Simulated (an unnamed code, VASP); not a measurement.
**Mg3TiCu4: VASP beside the unnamed code**

INCAR

```
PREC = Accurate
ENCUT = 520
EDIFF = 1E-7
ISMEAR = 0
SIGMA = 0.2
LREAL = F
LASPH = T
NELM = 80
ALGO = Fast
ISIF = 2
LWAVE = F
LCHARG = T
GGA = PE
LELF = T
LVHAR = T
NBANDS = 41
```

File KPOINTS:

```
Automatic mesh
0
Gamma
  8 4 4
```

File POSCAR:

```
Mg3TiCu4
1.0
    0.0000000000      0.0000000000      3.0861789001
    6.3389237086      0.0000000000      0.0000000000
    0.0000000000      6.3389237086      0.0000000000
Mg Ti Cu
3 1 4
Direct
    0.5000000000      0.0000000000      0.0000000000
    0.5000000000      0.5000000000      0.0000000000
    0.5000000000      1.0000000000      0.5000000000
    0.5000000000      0.5000000000      0.5000000000
    0.0000000000      0.7358894404      0.7358894404
    0.0000000000      0.2641105596      0.2641105596
    0.0000000000      0.2641105596      0.7358894404
    0.0000000000      0.7358894404      0.2641105596
```

Input for the unnamed code:

```yaml
crystal:
  lattice:
    - [0.0, 0.0, 3.0861789001]
    - [6.3389237086, 0.0, 0.0]
    - [0.0, 6.3389237086, 0.0]
  atoms:
    - { symbol: Mg, position: [0.5, 0.0, 0.0] }
    - { symbol: Mg, position: [0.5, 0.5, 0.0] }
    - { symbol: Mg, position: [0.5, 1.0, 0.5] }
    - { symbol: Ti, position: [0.5, 0.5, 0.5] }
    - { symbol: Cu, position: [0.0, 0.7358894404, 0.7358894404] }
    - { symbol: Cu, position: [0.0, 0.2641105596, 0.2641105596] }
    - { symbol: Cu, position: [0.0, 0.2641105596, 0.7358894404] }
    - { symbol: Cu, position: [0.0, 0.7358894404, 0.2641105596] }
basis:
  ecutwfc: 420
kpoints:
  mp_grid: { grid: [8, 4, 4] }
hamiltonian:
  xc: pbe
scf:
  occupations: { method: gaussian, width: 0.2 }
  lower_state_search: "off"
output:
  forces: true
  stress: true
  eigenvalues: true
```

Alike in both runs: task single point; functional PBE; k mesh 8 × 4 × 4; occupations gaussian, width 0.2 eV; no spin polarisation.

```csv
,VASP,unnamed code
version,VASP 6.6.1,unnamed code
potentials or method,"VASP PAW PBE potentials, release 64 (Mg, Ti_sv, Cu)","scalar-relativistic, plane waves, PAW"
plane-wave cutoff (eV),520,420
valence electrons in the cell,62,118
```

|  | VASP | unnamed code | unnamed code less VASP |
| --- | --- | --- | --- |
| gap on the k mesh at the Fermi level (eV) | none | none | - |
| pressure (GPa) | 0.2 | 0.1 | -0.11 |
| traceless stress, the component that is largest in VASP (GPa) | 0.67 | 0.68 | +0.006 |
| rms of the force components (eV/Å) | 0.003 | 0.006 | +0.0027 |

Atom by atom the forces differ by 0.008 eV/Å (rms over components). A gap of «none» marks a metal or a gap that the smearing closes. VASP's potentials hold 62 valence electrons a cell and the unnamed code's 118, so a difference there can come from the potentials and not from the codes.

Time and hardware:

- unnamed code: 15 s of wall time on 1 thread of an Arm Neoverse V1, started by `dft run input.yaml --threads 1 --pin off --max-ram 2560MiB --backend cpu --events-out ev --progress --plain --runs-dir out`.

Each run was timed once on a shared host, so it is rough. A run may also have computed things that aren't shown. The unnamed code was a development build.
